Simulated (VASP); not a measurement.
# Be7Te (P-43m) in VASP: relaxation of cell and atoms with PBE

Aim: the relaxation of cell and atoms of Be7Te with PBE.

All numbers are computed with VASP 6.6.1; they aren't measurements. Logs are shortened: lines on timing, memory, paths and dates and some standing lists are left out, and cuts for length are marked.

## Step 1: The cell of the first run

It takes space group P-43m (No. 215, cubic). Conventional cell: a = 4.803 Å, b = 4.803 Å, c = 4.803 Å, α = 90.00°, β = 90.00°, γ = 90.00°. Be (site symmetry 3m) has 3 Be at 2.07 Å and 1 Te at 2.10 Å within 2.7 Å. Within 2.7 Å of Be (site symmetry -42m) lie 4 Be at 2.07 Å. Te (site symmetry -43m) has 4 Be at 2.10 Å within 2.8 Å.

The cell was generated, and may not be a known phase.

## Step 2: Relaxation of cell and atoms, PBE

Input file INCAR:

```
SYSTEM = Be7Te
PREC = Accurate ; ENCUT = 600
EDIFF = 1E-7 ; ISMEAR = 0
SIGMA = 0.2 ; LREAL = .False.
LASPH = .True. ; NELM = 120
ALGO = Normal ; ISIF = 3
LWAVE = .False. ; LCHARG = .False.
GGA = PE ; IBRION = 2
NSW = 36 ; EDIFFG = -0.08
GGA_COMPAT = .False. ; NELMIN = 4
```

Input file KPOINTS:

```
Automatic mesh
0
Gamma
  4 4 4
  0 0 0
```

Input file POSCAR:

```
Be7Te
1.0
    4.8029506200      0.0000000000      0.0000000000
    0.0000000000      4.8029506200      0.0000000000
    0.0000000000      0.0000000000      4.8029506200
Be Te
7 1
Direct
    0.2526152100      0.2526152100      0.2526152100
    0.0000000000      0.5000000000      0.5000000000
    0.5000000000      0.5000000000      0.0000000000
    0.5000000000      0.0000000000      0.5000000000
    0.7473847900      0.2526152100      0.7473847900
    0.7473847900      0.7473847900      0.2526152100
    0.2526152100      0.7473847900      0.7473847900
    0.0000000000      0.0000000000      0.0000000000
```

Potentials or basis: VASP PAW PBE potentials, release 64 (Be, Te).

On the command line:

```sh
> cat potpaw_PBE.64/Be/POTCAR potpaw_PBE.64/Te/POTCAR > POTCAR
> mpirun -np 1 vasp_std > vasp.out
```

OUTCAR:

```text
SYSTEM = Be7Te
   PREC = Accurate
   ENCUT = 600
   EDIFF = 1E-7
   ISMEAR = 0
   LREAL = .False.
   LASPH = .True.
   NELM = 120
   ISIF = 3
   GGA = PE
   IBRION = 2
   NSW = 36
   EDIFFG = -0.08
   NELMIN = 4

 ion  position               nearest neighbor table
   1  0.253  0.253  0.253-   2 2.07   3 2.07   4 2.07   8 2.10
   2  0.000  0.500  0.500-   1 2.07   5 2.07   6 2.07   7 2.07
   3  0.500  0.500  0.000-   1 2.07   5 2.07   6 2.07   7 2.07
   4  0.500  0.000  0.500-   1 2.07   5 2.07   6 2.07   7 2.07
   5  0.747  0.253  0.747-   2 2.07   3 2.07   4 2.07   8 2.10
   6  0.747  0.747  0.253-   2 2.07   3 2.07   4 2.07   8 2.10
   7  0.253  0.747  0.747-   2 2.07   3 2.07   4 2.07   8 2.10
   8  0.000  0.000  0.000-   1 2.10   5 2.10   6 2.10   7 2.10

  LATTYP: Found a simple cubic cell.
 ALAT       =     4.8029506200

  Lattice vectors:

 A1 = (   4.8029506200,   0.0000000000,   0.0000000000)
 A2 = (   0.0000000000,   4.8029506200,   0.0000000000)
 A3 = (   0.0000000000,   0.0000000000,   4.8029506200)

Analysis of symmetry for initial positions (statically):
=====================================================================
 Subroutine PRICEL returns:
 Original cell was already a primitive cell.

 Routine SETGRP: Setting up the symmetry group for a
 simple cubic supercell.

 Subroutine GETGRP returns: Found 24 space group operations
 (whereof 24 operations were pure point group operations)
 out of a pool of 48 trial point group operations.

The static configuration has the point symmetry T_d .

Analysis of symmetry for dynamics (positions and initial velocities):
=====================================================================
 Subroutine PRICEL returns:
 Original cell was already a primitive cell.

 Routine SETGRP: Setting up the symmetry group for a
 simple cubic supercell.

 Subroutine GETGRP returns: Found 24 space group operations
 (whereof 24 operations were pure point group operations)
 out of a pool of 48 trial point group operations.

The dynamic configuration has the point symmetry T_d .

 Subroutine INISYM returns: Found 24 space group operations
 (whereof 24 operations are pure point group operations),
 and found     1 'primitive' translations

----------------------------------------------------------------------------------------

                                     Primitive cell

  volume of cell :     110.7961

  direct lattice vectors                    reciprocal lattice vectors
     4.802950620  0.000000000  0.000000000     0.208205347  0.000000000  0.000000000
     0.000000000  4.802950620  0.000000000     0.000000000  0.208205347  0.000000000
     0.000000000  0.000000000  4.802950620     0.000000000  0.000000000  0.208205347

  length of vectors
     4.802950620  4.802950620  4.802950620     0.208205347  0.208205347  0.208205347

  position of ions in fractional coordinates (direct lattice)
     0.252615210  0.252615210  0.252615210
     0.000000000  0.500000000  0.500000000
     0.500000000  0.500000000  0.000000000
     0.500000000  0.000000000  0.500000000
     0.747384790  0.252615210  0.747384790
     0.747384790  0.747384790  0.252615210
     0.252615210  0.747384790  0.747384790
     0.000000000  0.000000000  0.000000000

  ion indices of the primitive-cell ions
   primitive index   ion index
                 1           1
                 2           2
                 3           3
                 4           4
                 5           5
                 6           6
                 7           7
                 8           8

----------------------------------------------------------------------------------------

 KPOINTS: Automatic mesh

Automatic generation of k-mesh.
 Grid dimensions read from file:
 generate k-points for:    4    4    4

 Generating k-lattice:

  Cartesian coordinates                     Fractional coordinates (reciprocal lattice)
     0.052051337  0.000000000  0.000000000     0.250000000  0.000000000  0.000000000
     0.000000000  0.052051337  0.000000000     0.000000000  0.250000000  0.000000000
     0.000000000  0.000000000  0.052051337     0.000000000  0.000000000  0.250000000

  Length of vectors
     0.052051337  0.052051337  0.052051337

  Shift w.r.t. Gamma in fractional coordinates (k-lattice)
     0.000000000  0.000000000  0.000000000

 Subroutine IBZKPT returns following result:
 ===========================================

 Found     10 irreducible k-points:

 Following reciprocal coordinates:
            Coordinates               Weight
  0.000000  0.000000  0.000000      1.000000
  0.250000  0.000000  0.000000      6.000000
  0.500000  0.000000  0.000000      3.000000
  0.250000  0.250000  0.000000     12.000000
  0.500000  0.250000  0.000000     12.000000
  0.500000  0.500000  0.000000      3.000000
  0.250000  0.250000  0.250000      8.000000
  0.500000  0.250000  0.250000     12.000000
  0.500000  0.500000  0.250000      6.000000
  0.500000  0.500000  0.500000      1.000000
   k-points           NKPTS =     10   k-points in BZ     NKDIM =     10   number of bands    NBANDS=     15
   number of dos      NEDOS =    301   number of ions     NIONS =      8
   total plane-waves  NPLWV =  64000
   dimension x,y,z NGX =    40 NGY =   40 NGZ =   40
   dimension x,y,z NGXF=    80 NGYF=   80 NGZF=   80
   ions per type =               7   1
   NGX,Y,Z   is equivalent  to a cutoff of  13.85, 13.85, 13.85 a.u.
   NGXF,Y,Z  is equivalent  to a cutoff of  27.69, 27.69, 27.69 a.u.
 SYSTEM =  Be7Te
   PREC   = accura    normal or accurate (medium, high low for compatibility)
   ISTART =      0    job   : 0-new  1-cont  2-samecut
   ICHARG =      2    charge: 1-file 2-atom 10-const
   ISPIN  =      1    spin polarized calculation?
   LNONCOLLINEAR =      F non collinear calculations
   LSORBIT =      F    spin-orbit coupling
   LASPH  =      T    aspherical Exc in radial PAW
   ENCUT  =  600.0 eV  44.10 Ry    6.64 a.u.   9.59  9.59  9.59*2*pi/ulx,y,z
   NELM   =    120;   NELMIN=  4; NELMDL= -5     # of ELM steps
   EDIFF  = 0.1E-06   stopping-criterion for ELM
   LREAL  =      F    real-space projection
   EDIFFG = -.8E-01   stopping-criterion for IOM
   NSW    =     36    number of steps for IOM
   IBRION =      2    ionic relax: 0-MD 1-quasi-New 2-CG
   NFREE  =      1    steps in history (QN), initial steepest desc. (CG)
   ISIF   =      3    stress and relaxation
   ISYM   =      2    0-nonsym 1-usesym 2-fastsym
   POTIM  = 0.5000    time-step for ionic-motion
   TEBEG  =    0.0;   TEEND  =   0.0 temperature during run
   PSTRESS=    0.0 pullay stress
   NELECT =      20.0000    total number of electrons
   NUPDOWN=      -1.0000    fix difference up-down
   EMIN   =  10.00;   EMAX   =-10.00  energy-range for DOS
   EFERMI =   0.00;   METHOD = LEGACY
   ISMEAR =     0;   SIGMA  =   0.20  broadening in eV -4-tet -1-fermi 0-gaus
   EFERMI_NEDOS =   21; number of points for ismear=-14 and -15
   IALGO  =     38    algorithm
   IMIX   =      4    mixing-type and parameters
     AMIX     =   0.40;   BMIX     =  1.00
     AMIX_MAG =   1.60;   BMIX_MAG =  1.00
  volume/ion in A,a.u.               =      13.85        93.46
  Fermi-wavevector in a.u.,A,eV,Ry     =   0.925217  1.748406 11.646935  0.856026
  Thomas-Fermi vector in A             =   2.051047
   LORBIT       =      0    0 simple, 1 ext, 2 COOP (PROOUT), +10 PAW based schemes
   GGA     = PE    functional components
   LHFCALC =     F    Hartree Fock is set to
   AEXX    =    0.0000 exact exchange contribution
   IVDW    =     0    specifies the selected vdW correction
   LEPSILON=     F    determine dielectric tensor
   LRPA    =     F    only Hartree local field effects (RPA)
 conjugate gradient relaxation of ions
 non-spin polarized calculation
 Gauss-broadening in eV      SIGMA  =   0.20
  energy-cutoff  :      600.00
  volume of cell :      110.80
 maximum number of plane-waves:      3743
 NGX is ok and might be reduce to    40

--------------------------------------- Ionic step        1  -------------------------------------------

 number of electron      20.0000001 magnetization

 Free energy of the ion-electron system (eV)
  ---------------------------------------------------
  ext. energy  EPLUGINS =         0.00000000
  ---------------------------------------------------
  free energy    TOTEN  =       -17.42322945 eV

  energy without entropy =      -17.34936905  energy(sigma->0) =      -17.38629925

------------------------ aborting loop because EDIFF is reached ----------------------------------------

  FORCE on cell =-STRESS in cart. coord.  units (eV):
  Direction    XX          YY          ZZ          XY          YZ          ZX
  --------------------------------------------------------------------------------------
  -------------------------------------------------------------------------------------
  Total       11.9462528     11.9462528     11.9462528     -0.0000000      0.0000000     -0.0000000
  in kB      172.7499447    172.7499447    172.7499447     -0.0000000      0.0000000     -0.0000000
  external PRESSURE =     172.7499447 kB  Pullay stress =       0.0000000 kB
[... 469 lines left out ...]
 k-point    10 :       0.5000    0.5000    0.5000
  band No.  band energies     occupation
      1      -6.8502      2.00000
      2      -2.2860      2.00000
      3      -0.3106      2.00000
      4      -0.3106      2.00000
      5      -0.3106      2.00000
      6      -0.2415      2.00000
      7      -0.2415      2.00000
      8      -0.2415      2.00000
      9       4.9055      0.00003
     10       4.9055      0.00003
     11       6.5085      0.00000
     12       6.8106      0.00000
     13       6.8106      0.00000
     14       6.8106      0.00000
     15       8.9950      0.00000

[... ionic steps 4 to 24 ...]

--------------------------------------- Ionic step       25  -------------------------------------------

 number of electron      20.0000001 magnetization

------------------------ aborting loop because EDIFF is reached ----------------------------------------

  FORCE on cell =-STRESS in cart. coord.  units (eV):
  Direction    XX          YY          ZZ          XY          YZ          ZX
  --------------------------------------------------------------------------------------
  -------------------------------------------------------------------------------------
  Total       -0.1394647     -0.1394647     -0.1394647      0.0000000     -0.0000000      0.0000000
  in kB       -1.7032424     -1.7032424     -1.7032424      0.0000000     -0.0000000      0.0000000
  external PRESSURE =      -1.7032424 kB  Pullay stress =       0.0000000 kB
[... 69 lines left out ...]
  energy  without entropy=      -21.2059952908  energy(sigma->0) =      -21.24856435

--------------------------------------- Ionic step       27  -------------------------------------------

 number of electron      20.0000001 magnetization

 Free energy of the ion-electron system (eV)
  ---------------------------------------------------
  ext. energy  EPLUGINS =         0.00000000
  ---------------------------------------------------
  free energy    TOTEN  =       -21.29287205 eV

  energy without entropy =      -21.20835053  energy(sigma->0) =      -21.25061129

 E-fermi :   3.0581     XC(G=0):  -8.6696

 val. band max:        2.9876003554   @ k =   0.5000   0.2500   0.0000
 cond. band min:       3.1643848283   @ k =   0.2500   0.2500   0.0000
 fundamental gap:      0.1767844729
 Fermi energy:         3.0581084583

 k-point     1 :       0.0000    0.0000    0.0000
  band No.  band energies     occupation
      1      -8.0562      2.00000
      2      -3.8023      2.00000
      3      -0.5021      2.00000
      4      -0.5021      2.00000
      5      -0.5021      2.00000
      6       0.6661      2.00000
      7       0.6661      2.00000
      8       1.8729      2.00000
      9       1.8729      2.00000
     10       1.8729      2.00000
     11       2.0877      2.00000
     12       4.9643      0.00000
[... 198 lines left out ...]
  FREE ENERGIE OF THE ION-ELECTRON SYSTEM (eV)
  ---------------------------------------------------
  free  energy   TOTEN  =       -21.2928720483 eV

  energy  without entropy=      -21.2083505312  energy(sigma->0) =      -21.25061129

 reached required accuracy - stopping structural energy minimisation
```

Run time: 6.5 min. Hardware: 1 thread of Intel Xeon 8481C, shared host; peak memory 0.26 GiB.

What came out:

| Item | Value |
| --- | --- |
| Free energy | -21.2929 eV |
| Relaxed volume | 16.44 Å³/atom |
| Relaxed cell | a = 5.085 Å, b = 5.085 Å, c = 5.085 Å, α = 90.00°, β = 90.00°, γ = 90.00° |
| Space group after relaxing (to 0.1 Å) | P-43m (No. 215) |
| Pressure after relaxing | -0.1 GPa |
| Largest force after relaxing | 0.025 eV/Å |
| Band gap on the k mesh | zero (bands 10 and 11 overlap by 1.50 eV) |

Forces in eV/Å, atoms in the order of the input:
```
Be   0.014  0.014  0.014
Be   0.000  0.000  0.000
Be   0.000  0.000  0.000
Be   0.000  0.000  0.000
Be  -0.014  0.014 -0.014
Be  -0.014 -0.014  0.014
Be   0.014 -0.014 -0.014
Te   0.000  0.000  0.000
```

Final structure:
```yaml
crystal:
  lattice:
    - [5.08514, 0.00000, 0.00000]
    - [0.00000, 5.08514, 0.00000]
    - [0.00000, 0.00000, 5.08514]
  atoms:
    - { symbol: Be, position: [0.35143, 0.35143, 0.35143] }
    - { symbol: Be, position: [0.00000, 0.50000, 0.50000] }
    - { symbol: Be, position: [0.50000, 0.50000, 0.00000] }
    - { symbol: Be, position: [0.50000, 0.00000, 0.50000] }
    - { symbol: Be, position: [0.64857, 0.35143, 0.64857] }
    - { symbol: Be, position: [0.64857, 0.64857, 0.35143] }
    - { symbol: Be, position: [0.35143, 0.64857, 0.64857] }
    - { symbol: Te, position: [0.00000, 0.00000, 0.00000] }
```

Caveat: the volume moved by over 15 % at a fixed basis, so the end points are rough; spin-orbit coupling is left out, which moves the levels of the heavy elements.

The gap in the log of VASP goes by the Fermi energy; the results here count the filled bands.